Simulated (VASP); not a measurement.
# CdGeAs2 (I-42d) in VASP: further runs

Runs on CdGeAs2. Level: r2SCAN. Tasks: single point.

Program: VASP 6.6.1. These are calculated values, not measurements. Logs are shortened: lines on timing, memory, paths and dates and some standing lists are left out, and cuts for length are marked.

### 1 The cell of the first run

The structure is tetragonal, space group I-42d (No. 122). The conventional cell has a = 5.801 Å, b = 5.801 Å, c = 10.965 Å, α = 90.00°, β = 90.00°, γ = 90.00°. Within 3.4 Å of Cd (site symmetry -4) lie 4 As at 2.56 Å. Within 3.1 Å of Ge (site symmetry -4) lie 4 As at 2.38 Å. Within 3.1 Å of As (site symmetry 2) lie 2 Ge at 2.38 Å and 2 Cd at 2.56 Å.

### 2 Single point, r2SCAN (strain -3.0%)

Input file POSCAR:

```
CdGeAs2
1.0
   -2.9004016783      2.9004016783      5.4823514779
    2.9004016783     -2.9004016783      5.4823514779
    2.9004016783      2.9004016783     -5.4823514779
Cd Ge As
2 2 4
Direct
    0.2500000000      0.7500000000      0.5000000000
    0.5000000000      0.5000000000      0.0000000000
    0.0000000000      0.0000000000      0.0000000000
    0.7500000000      0.2500000000      0.5000000000
    0.8750000000      0.3475095329      0.9725095329
    0.6524904671      0.6250000000      0.5274904671
    0.3750000000      0.9024904671      0.0274904671
    0.0975095329      0.1250000000      0.4725095329
```

Input file INCAR.step1:

```
SYSTEM = CdGeAs2
PREC = Accurate
ENCUT = 520
ISMEAR = 0
SIGMA = 0.01
LREAL = .FALSE.
LASPH = .TRUE.
NELM = 80
NBANDS = 46
GGA = PE
ALGO = Normal
EDIFF = 1E-4
LWAVE = .TRUE.
LCHARG = .FALSE.
```

Input file INCAR.step2:

```
SYSTEM = CdGeAs2
PREC = Accurate
ENCUT = 520
EDIFF = 1E-6
ISMEAR = 0
SIGMA = 0.01
LREAL = .FALSE.
LASPH = .TRUE.
NELM = 80
ALGO = Normal
ISIF = 2
LWAVE = .FALSE.
LCHARG = .TRUE.
METAGGA = R2SCAN
LMIXTAU = .TRUE.
LELF = .TRUE.
LVHAR = .TRUE.
NBANDS = 46
ISTART = 1
```

Input file KPOINTS:

```
Automatic mesh
0
G
  6 6 6
  0 0 0
```

Potentials or basis: VASP PAW PBE potentials, release 64 (Cd, Ge_d, As).

On the command line:

```bash
$ cat potpaw_PBE.64/Cd/POTCAR potpaw_PBE.64/Ge_d/POTCAR potpaw_PBE.64/As/POTCAR > POTCAR
$ cp INCAR.step1 INCAR
$ mpirun -np 1 vasp_std > vasp.out
$ cp INCAR.step2 INCAR
$ mpirun -np 1 vasp_std > vasp.out
```

OUTCAR:

```text
SYSTEM = CdGeAs2
   PREC = Accurate
   ENCUT = 520
   EDIFF = 1E-6
   ISMEAR = 0
   LREAL = .FALSE.
   LASPH = .TRUE.
   NELM = 80
   ISIF = 2
   METAGGA = R2SCAN
   ISTART = 1

 ion  position               nearest neighbor table
   1  0.250  0.750  0.500-   7 2.56   6 2.56   8 2.56   5 2.56
   2  0.500  0.500  0.000-   6 2.56   5 2.56   7 2.56   8 2.56
   3  0.000  0.000  0.000-   5 2.38   7 2.38   8 2.38   6 2.38
   4  0.750  0.250  0.500-   8 2.38   6 2.38   5 2.38   7 2.38
   5  0.875  0.348  0.973-   3 2.38   4 2.38   1 2.56   2 2.56
   6  0.652  0.625  0.527-   4 2.38   3 2.38   1 2.56   2 2.56
   7  0.375  0.902  0.027-   3 2.38   4 2.38   2 2.56   1 2.56
   8  0.098  0.125  0.473-   4 2.38   3 2.38   2 2.56   1 2.56

  LATTYP: Found a body centered tetragonal cell.
 ALAT       =     5.8008033566
 C/A-ratio  =     1.8902042151

  Lattice vectors:

 A1 = (  -2.9004016783,   2.9004016783,   5.4823514779)
 A2 = (   2.9004016783,  -2.9004016783,   5.4823514779)
 A3 = (   2.9004016783,   2.9004016783,  -5.4823514779)

Analysis of symmetry for initial positions (statically):
=====================================================================
 Subroutine PRICEL returns:
 Original cell was already a primitive cell.

 Routine SETGRP: Setting up the symmetry group for a
 body centered tetragonal supercell.

 Subroutine GETGRP returns: Found  8 space group operations
 (whereof  4 operations were pure point group operations)
 out of a pool of 16 trial point group operations.

The static configuration has the point symmetry S_4 .
 The point group associated with its full space group is D_2d.

Analysis of symmetry for dynamics (positions and initial velocities):
=====================================================================
 Subroutine PRICEL returns:
 Original cell was already a primitive cell.

 Routine SETGRP: Setting up the symmetry group for a
 body centered tetragonal supercell.

 Subroutine GETGRP returns: Found  8 space group operations
 (whereof  4 operations were pure point group operations)
 out of a pool of 16 trial point group operations.

The dynamic configuration has the point symmetry S_4 .
 The point group associated with its full space group is D_2d.

 Subroutine INISYM returns: Found  8 space group operations
 (whereof  4 operations are pure point group operations),
 and found     1 'primitive' translations

----------------------------------------------------------------------------------------

[... 111 lines left out ...]
   ISYM   =      2    0-nonsym 1-usesym 2-fastsym
   POTIM  = 0.5000    time-step for ionic-motion
   TEBEG  =    0.0;   TEEND  =   0.0 temperature during run
   PSTRESS=    0.0 pullay stress
   NELECT =      72.0000    total number of electrons
   NUPDOWN=      -1.0000    fix difference up-down
   EMIN   =  10.00;   EMAX   =-10.00  energy-range for DOS
   EFERMI =   0.00;   METHOD = LEGACY
   ISMEAR =     0;   SIGMA  =   0.01  broadening in eV -4-tet -1-fermi 0-gaus
   EFERMI_NEDOS =   21; number of points for ismear=-14 and -15
   IALGO  =     38    algorithm
   IMIX   =      4    mixing-type and parameters
     AMIX     =   0.40;   BMIX     =  1.00
     AMIX_MAG =   1.60;   BMIX_MAG =  1.00
  volume/ion in A,a.u.               =      23.06       155.61
  Fermi-wavevector in a.u.,A,eV,Ry     =   1.196386  2.260841 19.474551  1.431339
  Thomas-Fermi vector in A             =   2.332327
   LORBIT       =      0    0 simple, 1 ext, 2 COOP (PROOUT), +10 PAW based schemes
   METAGGA = R2SCAN    functional components
   LHFCALC =     F    Hartree Fock is set to
   AEXX    =    0.0000 exact exchange contribution
   IVDW    =     0    specifies the selected vdW correction
   LEPSILON=     F    determine dielectric tensor
   LRPA    =     F    only Hartree local field effects (RPA)
 non-spin polarized calculation
 Gauss-broadening in eV      SIGMA  =   0.01
  energy-cutoff  :      520.00
  volume of cell :      184.48
 maximum number of plane-waves:      4984
 NGX is ok and might be reduce to    54

 number of electron      71.9999994 magnetization

 Free energy of the ion-electron system (eV)
  ---------------------------------------------------
  ext. energy  EPLUGINS =         0.00000000
  ---------------------------------------------------
  free energy    TOTEN  =      -127.58754292 eV

  energy without entropy =     -127.58754292  energy(sigma->0) =     -127.58754292

 E-fermi :   3.7141     XC(G=0): -10.3548

 val. band max:        3.6593500610   @ k =   0.0000   0.0000   0.0000
 cond. band min:       4.2929993508   @ k =   0.0000   0.0000   0.0000
 fundamental gap:      0.6336492898
 Fermi energy:         3.7140700384

 k-point     1 :       0.0000    0.0000    0.0000
  band No.  band energies     occupation
      1     -22.1754      2.00000
      2     -22.1754      2.00000
      3     -22.1750      2.00000
      4     -22.1683      2.00000
      5     -22.1643      2.00000
      6     -22.1642      2.00000
[... 1165 lines left out ...]
     45       8.4488      0.00000
     46       9.0245      0.00000

 [... further k-points ...]

------------------------ aborting loop because EDIFF is reached ----------------------------------------

  FORCE on cell =-STRESS in cart. coord.  units (eV):
  Direction    XX          YY          ZZ          XY          YZ          ZX
  --------------------------------------------------------------------------------------
  -------------------------------------------------------------------------------------
  Total        8.3693784      8.3693784      7.9784642      0.0000000     -0.0000000      0.0000000
  in kB       72.6876492     72.6876492     69.2925786      0.0000000     -0.0000000      0.0000000
  external PRESSURE =      71.5559590 kB  Pullay stress =       0.0000000 kB

 VOLUME and BASIS-vectors are now :
 -----------------------------------------------------------------------------
  energy-cutoff  :      520.00
  volume of cell :      184.48
      direct lattice vectors                 reciprocal lattice vectors
    -2.900401678  2.900401678  5.482351478     0.000000000  0.172389915  0.091201741
     2.900401678 -2.900401678  5.482351478     0.172389915  0.000000000  0.091201741
     2.900401678  2.900401678 -5.482351478     0.172389915  0.172389915  0.000000000

 POSITION                                       TOTAL-FORCE (eV/Angst)
 -----------------------------------------------------------------------------------
      2.90040     -0.00000      2.74118         0.000000      0.000000      0.000000
      0.00000      0.00000      5.48235        -0.000000     -0.000000      0.000000
      0.00000      0.00000      0.00000        -0.000000     -0.000000     -0.000000
     -0.00000      2.90040      2.74118         0.000000     -0.000000      0.000000
      1.29073      4.35060      1.37059        -0.009008     -0.000000      0.000000
      1.45020      1.60967      4.11176        -0.000000      0.009008      0.000000
      1.60967     -1.45020      6.85294         0.009008     -0.000000      0.000000
      1.45020      1.29073     -1.37059        -0.000000     -0.009008      0.000000
 -----------------------------------------------------------------------------------
    total drift:                                0.000300      0.000300      0.000220

  FREE ENERGIE OF THE ION-ELECTRON SYSTEM (eV)
  ---------------------------------------------------
  free  energy   TOTEN  =      -127.5875429152 eV

  energy  without entropy=     -127.5875429152  energy(sigma->0) =     -127.58754292
```

OSZICAR.step1:

```text
N       E                     dE             d eps       ncg     rms          rms(c)
DAV:   1     0.724218110175E+03    0.72422E+03   -0.33170E+04  3558   0.266E+03
DAV:   2     0.844561321493E+02   -0.63976E+03   -0.61477E+03  2768   0.846E+02
DAV:   3    -0.235974622763E+02   -0.10805E+03   -0.10624E+03  3080   0.182E+02
DAV:   4    -0.301245283234E+02   -0.65271E+01   -0.65009E+01  3352   0.512E+01
DAV:   5    -0.302547315570E+02   -0.13020E+00   -0.13015E+00  3108   0.752E+00    0.102E+01
DAV:   6    -0.293634708276E+02    0.89126E+00   -0.17165E+00  3256   0.111E+01    0.785E+00
DAV:   7    -0.292685599881E+02    0.94911E-01   -0.94367E-01  3300   0.391E+00    0.287E+00
DAV:   8    -0.292665073170E+02    0.20527E-02   -0.12099E-01  3070   0.282E+00    0.634E-01
DAV:   9    -0.292666361910E+02   -0.12887E-03   -0.15465E-02  3188   0.126E+00    0.147E-01
DAV:  10    -0.292665752188E+02    0.60972E-04   -0.24185E-03  2838   0.391E-01    0.543E-02
DAV:  11    -0.292667829598E+02   -0.20774E-03   -0.93883E-04  2944   0.176E-01    0.511E-02
DAV:  12    -0.292667334666E+02    0.49493E-04   -0.22083E-04  2358   0.133E-01
   1 F= -.29266733E+02 E0= -.29266733E+02  d E =-.132535E-52
```

Wall time 36 min (1 thread of Oxide Virtual Turin-like, shared host); peak memory 0.54 GiB.

What came out:

* Free energy: -127.5875 eV
* Pressure: 7.2 GPa
* Largest force: 0.009 eV/Å
* Band gap on the k mesh: 0.63 eV

Forces in eV/Å, atoms in the order of the input:
```
Cd   0.000  0.000  0.000
Cd   0.000  0.000  0.000
Ge   0.000  0.000  0.000
Ge   0.000  0.000  0.000
As  -0.009  0.000  0.000
As   0.000  0.009  0.000
As   0.009  0.000  0.000
As   0.000 -0.009  0.000
```

Stress tensor (GPa, compression positive):
```
7.27 0.00 0.00
0.00 7.27 0.00
0.00 0.00 6.93
```

Caveat: the cell differs from its parent crystal (strain -3.0%); the cell stands under pressure; semilocal functionals underestimate gaps, and a narrow one can read as zero; the PAW data sets were made with another functional, which shifts forces and pressure a little. A k mesh can miss the band edges.

### 3 Single point, r2SCAN (strain -1.0%)

Input file POSCAR:

```
CdGeAs2
1.0
   -2.9602037748      2.9602037748      5.5953896527
    2.9602037748     -2.9602037748      5.5953896527
    2.9602037748      2.9602037748     -5.5953896527
Cd Ge As
2 2 4
Direct
    0.2500000000      0.7500000000      0.5000000000
    0.5000000000      0.5000000000      0.0000000000
    0.0000000000      0.0000000000      0.0000000000
    0.7500000000      0.2500000000      0.5000000000
    0.8750000000      0.3467879084      0.9717879084
    0.6532120916      0.6250000000      0.5282120916
    0.3750000000      0.9032120916      0.0282120916
    0.0967879084      0.1250000000      0.4717879084
```

Input file INCAR.step1:

```
SYSTEM = CdGeAs2
PREC = Accurate
ENCUT = 520
ISMEAR = -1
SIGMA = 0.02
LREAL = .False.
LASPH = .True.
NELM = 60
NBANDS = 46
GGA = PE
ALGO = Normal
EDIFF = 1E-4
LWAVE = .True.
LCHARG = .False.
```

Input file INCAR.step2:

```
SYSTEM = CdGeAs2
PREC = Accurate
ENCUT = 520
EDIFF = 1E-7
ISMEAR = -1
SIGMA = 0.02
LREAL = .False.
LASPH = .True.
NELM = 60
ALGO = Normal
ISIF = 2
LWAVE = .False.
LCHARG = .True.
METAGGA = R2SCAN
LMIXTAU = .True.
LELF = .True.
LVHAR = .True.
NBANDS = 46
ISTART = 1
```

Input file KPOINTS:

```
regular mesh
0
Gamma
  6 6 6
  0 0 0
```

Potentials or basis: VASP PAW PBE potentials, release 64 (Cd, Ge_d, As).

On the command line:

```bash
$ cat potpaw_PBE.64/Cd/POTCAR potpaw_PBE.64/Ge_d/POTCAR potpaw_PBE.64/As/POTCAR > POTCAR
$ cp INCAR.step1 INCAR
$ mpirun -np 1 vasp_std > vasp.out
$ cp INCAR.step2 INCAR
$ mpirun -np 1 vasp_std > vasp.out
```

It took 28 min on 1 thread of Oxide Virtual Turin-like, shared host; peak memory 0.56 GiB.

It converged, with:

```
Free energy            : -127.9168 eV
Pressure               : 2.1 GPa
Largest force          : 0.010 eV/Å
Band gap on the k mesh : 0.26 eV
```

Forces on the atoms (eV/Å):
```
Cd   0.000  0.000  0.000
Cd   0.000  0.000  0.000
Ge   0.000  0.000  0.000
Ge   0.000  0.000  0.000
As  -0.010  0.000  0.000
As   0.000  0.010  0.000
As   0.010  0.000  0.000
As   0.000 -0.010  0.000
```

Stress tensor (GPa, compression positive):
```
2.17 0.00 0.00
0.00 2.17 0.00
0.00 0.00 2.07
```

Levels at points of the mesh, in eV from the valence-band top:
| k point | band 33 | band 34 | band 35 | band 36 | band 37 | band 38 | band 39 | band 40 |
| --- | --- | --- | --- | --- | --- | --- | --- | --- |
| (0.00, 0.00, 0.00) | -2.38 | -0.23 | -0.23 | 0.00 | 0.26 | 1.45 | 1.92 | 3.12 |
| (0.50, 0.00, 0.00) | -2.29 | -1.72 | -1.40 | -0.80 | 2.05 | 2.26 | 2.89 | 3.76 |
| (0.50, 0.50, 0.00) | -1.24 | -1.24 | -0.71 | -0.71 | 0.95 | 0.95 | 2.77 | 2.77 |
| (0.50, 0.50, 0.50) | -2.06 | -2.06 | -1.17 | -1.17 | 1.56 | 1.56 | 1.80 | 1.80 |

Caveat: the cell differs from its parent crystal (strain -1.0%); semilocal functionals underestimate gaps, and a narrow one can read as zero; the PAW data sets were made with another functional, which shifts forces and pressure a little.
